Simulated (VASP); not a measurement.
The system is MgSe.

```xyz
2
Lattice="0.0000 2.9689 2.9689 2.9689 0.0000 2.9689 2.9689 2.9689 0.0000" Properties=species:S:1:pos:R:3 pbc="T T T"
Mg    0.0000    0.0000    0.0000
Se    1.4845    1.4845    1.4845
```

Base run:

* Program: VASP 6.6.1
* Functional: r2SCAN
* Dispersion: D4
* Potentials or basis: VASP PAW PBE potentials, release 64 (Mg, Se)
* Cutoff: 660 eV
* k mesh: 8 × 8 × 8
* Occupations: gaussian, width 0.02 eV
* Spin: no spin polarisation

Its results: band gap on the k mesh 3.34 eV; pressure -0.5 GPa.

**Question.** The run is repeated on the same cell with these changes: functional from r2SCAN to PBE; dispersion from D4 to none; cutoff from 660 eV to 600 eV. What comes out?

**Answer.** Band gap on the k mesh 2.66 eV; pressure 1.3 GPa.

Several settings changed at once.

Caveats: the PAW data sets were made with another functional, which shifts forces and pressure a little (at least some runs).

Wall-clock times with 2 atoms in the input: PBE single point, 10 s; r2SCAN+D4 single point, 55 s. They ran on one MPI rank of AMD EPYC 9R45 (Zen 5). Launch command: `mpirun -np 1 vasp_std > vasp.out`. The times give a sense of scale, and aren't a controlled comparison. The hosts were shared with other jobs.
